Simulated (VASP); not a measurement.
Set up this calculation in VASP 6.6.1, as the native input.

* Task: single point
* Functional: PBEsol
* Potentials or basis: VASP PAW PBE potentials, release 64 (Y_sv)
* Cutoff: 520 eV
* k mesh: 16 × 16 × 8
* Occupations: fermi-dirac, width 0.1 eV
* Spin: no spin polarisation
* Dipole correction: no
* Further INCAR settings: ALGO = Normal; EDIFF = 1e-06; NBANDS = 18

The structure of Y lies in POSCAR:

```
Y
1.0
    3.2872656344      0.0000000000      0.0000000000
   -1.6436328172      2.8468555484      0.0000000000
    0.0000000000      0.0000000000      5.2222995478
Y
2
Direct
    0.3333333333      0.6666666667      0.2500000000
    0.6666666667      0.3333333333      0.7500000000
```

The input as run:

INCAR

```
SYSTEM = Y
PREC = Accurate ; ENCUT = 520
EDIFF = 1E-6 ; ISMEAR = -1
SIGMA = 0.1 ; LREAL = .FALSE.
LASPH = .TRUE. ; NELM = 100
ALGO = Normal ; ISIF = 2
LWAVE = .FALSE. ; LCHARG = .FALSE.
GGA = PS ; NBANDS = 18
```

KPOINTS

```
regular mesh
0
G
  16 16 8
  0 0 0
```

Potentials or basis: VASP PAW PBE potentials, release 64 (Y_sv).

Launch:

```sh
$ cat potpaw_PBE.64/Y_sv/POTCAR > POTCAR
$ mpirun -np 1 vasp_std > vasp.out
```

Results of the run:

```
Pressure               : 14.7 GPa
Band gap on the k mesh : zero (bands 11 and 12 overlap by 2.34 eV)
```

Caveat: the cell stands under pressure; the PAW data sets were made with another functional, which shifts forces and pressure a little.

It took 35 s on 1 thread of Intel(R) Xeon(R) 6975P-C (Granite Rapids), on a shared host, peak memory 0.26 GiB.
